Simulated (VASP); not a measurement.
A run of VASP 6.6.1 is set up as follows.

INCAR

```
PREC = Accurate
ENCUT = 600
EDIFF = 1E-6
ISMEAR = 0
SIGMA = 0.05
LREAL = F
LASPH = T
NELM = 120
ALGO = Normal
ISIF = 2
LWAVE = F
LCHARG = F
GGA = PS
NBANDS = 24
GGA_COMPAT = F
```

KPOINTS

```
Automatic mesh
0
Gamma
  6 6 6
```

POSCAR

```
KMgF3
1.0
    3.9973946675     -0.2103891930     -0.2103891930
   -0.2103891930      3.9973946675     -0.2103891930
   -0.2103891930     -0.2103891930      3.9973946675
K Mg F
1 1 3
Direct
    0.5000000000      0.5000000000      0.5000000000
    0.0000000000      0.0000000000      0.0000000000
    0.5000000000      0.0000000000      0.0000000000
    0.0000000000      0.5000000000      0.0000000000
    0.0000000000      0.0000000000      0.5000000000
```

Potentials or basis: VASP PAW PBE potentials, release 64 (K_sv, Mg, F).

Command:

```console
$ cat potpaw_PBE.64/K_sv/POTCAR potpaw_PBE.64/Mg/POTCAR potpaw_PBE.64/F/POTCAR > POTCAR
$ mpirun -np 1 vasp_std > vasp.out
```

Task: Estimate the pressure.

Result: 0.4 GPa.

Task: Predict the band gap on the k mesh.

Result: 6.85 eV (least direct gap 6.95 eV).

Stress tensor (GPa, compression positive):
```
0.39 4.97 4.97
4.97 0.39 4.97
4.97 4.97 0.39
```

Caveat: the PAW data sets were made with another functional, which shifts forces and pressure a little. A k mesh can miss the band edges.

Run time: the PBEsol single point behind this (5 atoms in its input) took 69 s on one MPI rank of Intel Xeon 8259CL. The host was shared, so the time is rough.
